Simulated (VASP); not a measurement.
CaMg3, 4 atoms in the cell. The typed cell holds 4 atoms: a = 4.777 Å, b = 4.732 Å, c = 4.803 Å, α = 88.44°, β = 91.15°, γ = 89.58°. 

| Property | Result |
| --- | --- |
| Program | VASP 6.6.1 |
| Task | single point |
| Functional | PBEsol |
| Potentials or basis | VASP PAW PBE potentials, release 64 (Ca_sv, Mg) |
| Cutoff | 520 eV |
| k mesh | 6 × 6 × 6 |
| Occupations | gaussian, width 0.1 eV |
| Spin | no spin polarisation |
| Dipole correction | no |
| Further INCAR settings | ALGO = Fast; EDIFF = 1e-06; NBANDS = 16 |

Potentials or basis: VASP PAW PBE potentials, release 64 (Ca_sv, Mg).

Launch:

```console
$ cat potpaw_PBE.64/Ca_sv/POTCAR potpaw_PBE.64/Mg/POTCAR > POTCAR
$ mpirun -np 1 vasp_std > vasp.out
```

Hardware: 1 thread of Intel Xeon 8259CL, with other jobs on the host.

Estimate the wall time of this run.

It took 6.1 min on 1 thread of Intel Xeon 8259CL, on a shared host, peak memory 0.35 GiB. Counts: scf iterations 16, k points 112.
